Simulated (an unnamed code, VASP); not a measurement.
# AsIr in VASP and in the unnamed code

File INCAR:

```
SYSTEM = AsIr
ALGO = Normal
EDIFF = 1E-6
ENCUT = 520
GGA = PS
ISIF = 2
ISMEAR = 0
LASPH = .True.
LCHARG = .True.
LELF = .True.
LREAL = .False.
LVHAR = .True.
LWAVE = .False.
NBANDS = 22
NELM = 100
PREC = Accurate
SIGMA = 0.05
```

File KPOINTS:

```
k-points
0
Gamma
  8 8 8
  0 0 0
```

Contents of POSCAR:

```
AsIr
1.0
    2.9162033005      0.0000000000      0.0000000000
    0.0000000000      2.9162033005      0.0000000000
    0.0000000000      0.0000000000      7.7543056971
Ir As
2 2
Direct
    0.0000000000      0.5171455810      0.0000000000
    0.5000000000      0.0000000000      0.5000000000
    0.0000000000      0.0000000000      0.2500000000
    0.0000000000      0.0000000000      0.7500000000
```

Input for the unnamed code:

```yaml
crystal:
  lattice:
    - [2.9162033005, 0.0, 0.0]
    - [0.0, 2.9162033005, 0.0]
    - [0.0, 0.0, 7.7543056971]
  atoms:
    - { symbol: Ir, position: [0.0, 0.517145581, 0.0] }
    - { symbol: Ir, position: [0.5, 0.0, 0.5] }
    - { symbol: As, position: [0.0, 0.0, 0.25] }
    - { symbol: As, position: [0.0, 0.0, 0.75] }
basis:
  ecutwfc: 420
  ecutrho_ratio: 4
kpoints:
  mp_grid: { grid: [8, 8, 8] }
hamiltonian:
  xc: pbesol
scf:
  occupations: { method: gaussian, width: 0.05 }
output:
  forces: true
  stress: true
  eigenvalues: true
  write_density: true
  write_potential: true
  elf: true
  volumetric_format: npy
```

Alike in both runs: task single point; functional PBEsol; k mesh 8 × 8 × 8; occupations gaussian, width 0.05 eV; no spin polarisation.

|  | VASP | unnamed code |
| --- | --- | --- |
| version | VASP 6.6.1 | unnamed code |
| potentials or method | VASP PAW PBE potentials, release 64 (Ir, As), cutoff 520 eV | scalar-relativistic, plane waves, PAW |
| valence electrons in the cell | 28 | 64 |

```tsv
	VASP	unnamed code	unnamed code less VASP
gap on the k mesh at the Fermi level (eV)	none	none	-
pressure (GPa)	1.0	0.1	-0.90
traceless stress, the component that is largest in VASP (GPa)	0.52	0.16	-0.361
rms of the force components (eV/Å)	0.146	0.141	-0.0048
```

VASP's potentials were made for PBE, not for PBEsol. Atom by atom the forces differ by 0.005 eV/Å (rms over components). A gap of «none» marks a metal or a gap that the smearing closes. VASP's potentials hold 28 valence electrons a cell and the unnamed code's 64, so a difference there can come from the potentials and not from the codes.

Spin-orbit coupling is off throughout.

Time and hardware:

|  | VASP | unnamed code |
| --- | --- | --- |
| wall time | not given | 16 s |
| run on | 1 core | 4 threads |
| processor | Intel Xeon Platinum 8259CL (Skylake/Cascade Lake) | Arm Neoverse N1 |
| launch command | `mpirun -np 1 vasp_std > vasp.out` | `dft run input.yaml --threads 4 --pin off --max-ram 4096MiB --backend cpu --events-out ev --progress --plain --runs-dir out` |

Each run was timed once on a host shared with other jobs, which can slow it. A time includes anything else that the run computed. The unnamed code was a development build. These times show the scale of the cost.
